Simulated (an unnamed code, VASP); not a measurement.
## Two plane-wave programs on CdSe

File INCAR:

```
PREC = Accurate ; ENCUT = 600
EDIFF = 1E-6 ; ISMEAR = 0
SIGMA = 0.02 ; LREAL = F
LASPH = T ; NELM = 60
ALGO = Normal ; ISIF = 3
LWAVE = F ; LCHARG = F
GGA = CA ; IBRION = 2
NSW = 100 ; EDIFFG = -0.002
```

Contents of KPOINTS:

```
Automatic mesh
0
Gamma
  9 9 6
```

Contents of POSCAR:

```
CdSe
1.0
    4.3460853800      0.0000000000      0.0000000000
   -2.1730426900      3.7638203500      0.0000000000
    0.0000000000      0.0000000000      7.0898398800
Cd Se
2 2
Direct
    0.6666666700      0.3333333300      0.4999533600
    0.3333333300      0.6666666700      0.9999533600
    0.6666666700      0.3333333300      0.8759066400
    0.3333333300      0.6666666700      0.3759066400
```

Input for the unnamed code:

```yaml
crystal:
  lattice:
    - [4.34608538, 0.0, 0.0]
    - [-2.17304269, 3.76382035, 0.0]
    - [0.0, 0.0, 7.08983988]
  atoms:
    - { symbol: Cd, position: [0.66666667, 0.33333333, 0.49995336] }
    - { symbol: Cd, position: [0.33333333, 0.66666667, 0.99995336] }
    - { symbol: Se, position: [0.66666667, 0.33333333, 0.87590664] }
    - { symbol: Se, position: [0.33333333, 0.66666667, 0.37590664] }
basis:
  ecutwfc: 420
kpoints:
  mp_grid: { grid: [9, 9, 6] }
hamiltonian:
  xc: lda
  pseudopotentials: { kind: paw, paw: { folder: soft_1 } }
scf:
  occupations: { method: gaussian, width: 0.02 }
output:
  forces: true
  stress: true
  eigenvalues: true
relax:
  adjacent_minimum: "off"
  f_tol: 0.002
  max_steps: 80
  cell: { stress_tol: 0.02 }
```

Alike in both runs: task relaxation of cell and atoms; functional LDA; k mesh 9 × 9 × 6; occupations gaussian, width 0.02 eV; no spin polarisation.

|  | VASP | unnamed code |
| --- | --- | --- |
| version | VASP 6.6.1 | unnamed code |
| potentials or method | VASP PAW LDA potentials, release 64 (Cd, Se) | scalar-relativistic, plane waves, PAW |
| plane-wave cutoff (eV) | 600 | 420 |
| valence electrons in the cell | 36 | 72 |

|  | VASP | unnamed code | unnamed code less VASP |
| --- | --- | --- | --- |
| gap on the k mesh at the Fermi level, each at its own relaxed structure (eV) | 0.48 | 0.46 | -0.017 |
| relaxed volume (Å³/atom) | 27.32 | 27.12 | -0.206 |
| relaxed length of the cell vector where the two differ most in proportion (Å) | 4.259 | 4.248 | -0.0111 |

The unnamed code warns that its potentials were made for another functional, while VASP's fit it. LDA's correlation is that of Perdew and Zunger in VASP and of Perdew and Wang (1992) in the unnamed code. VASP's potentials hold 36 valence electrons a cell and the unnamed code's 72, so a difference there can come from the potentials and not from the codes.

Run times:

- unnamed code: 135 s of wall time on 2 threads of an AMD EPYC (Zen 3), started by `dft run input.yaml --threads 2 --pin off --max-ram 6144MiB --backend cpu --events-out ev --progress --plain --runs-dir out`.

Each time is that of a single run on a shared host, so it is rough. The unnamed code's time covers its whole relaxation, of 5 steps. The unnamed code was a development build.
